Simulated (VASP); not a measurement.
Wanted: the native input for a VASP 6.6.1 run.

| Property | Result |
| --- | --- |
| Task | single point |
| Functional | PBE |
| Potentials or basis | VASP PAW PBE potentials, release 64 (Ba_sv, Ti_sv, O) |
| Cutoff | 520 eV |
| k mesh | 6 × 6 × 6 |
| Occupations | gaussian, width 0.05 eV |
| Spin | no spin polarisation |
| Dipole correction | no |
| Further INCAR settings | ALGO = Normal; EDIFF = 1e-07; NBANDS = 28 |

The structure of BaTiO3 lies in POSCAR:

```
BaTiO3
1.0
    2.9095198403      1.7334469206      2.3563003940
   -2.8166215418      1.5725423478      2.3563003940
   -0.0928982984     -3.3059892684      2.3563003940
Ba Ti O
1 1 3
Direct
    0.0049545205      0.0049545205      0.0049545205
    0.5191875227      0.5191875227      0.5191875227
    0.4883938465      0.4883938465      0.9777702638
    0.4883938465      0.9777702638      0.4883938465
    0.9777702638      0.4883938465      0.4883938465
```

This cell differs from its parent crystal: strain +0.0562 x Voigt [0, 0, 0, 0, 0, 1].

One way to write it, as run:

INCAR

```
SYSTEM = BaTiO3
  ALGO = Normal
  EDIFF = 1E-7
  ENCUT = 520
  GGA = PE
  ISIF = 2
  ISMEAR = 0
  LASPH = .TRUE.
  LCHARG = .FALSE.
  LREAL = .FALSE.
  LWAVE = .FALSE.
  NBANDS = 28
  NELM = 60
  PREC = Accurate
  SIGMA = 0.05
```

KPOINTS

```
k-points
0
G
  6 6 6
  0 0 0
```

Potentials or basis: VASP PAW PBE potentials, release 64 (Ba_sv, Ti_sv, O).

Launch:

```bash
$ cat potpaw_PBE.64/Ba_sv/POTCAR potpaw_PBE.64/Ti_sv/POTCAR potpaw_PBE.64/O/POTCAR > POTCAR
$ mpirun -np 1 vasp_std > vasp.out
```

It gave:

| Item | Value |
| --- | --- |
| Pressure | 2.0 GPa |
| Largest force | 0.379 eV/Å |
| Band gap on the k mesh | 2.45 eV (least direct gap 2.92 eV) |

Caveat: the cell differs from its parent crystal (strain +0.0562 x Voigt [0, 0, 0, 0, 0, 1]); spin-orbit coupling is left out, which moves the levels of the heavy elements.

Run time: 2.7 min on 1 thread of Intel(R) Xeon(R) Platinum 8488C (Sapphire Rapids) (shared host), peak memory 0.33 GiB.
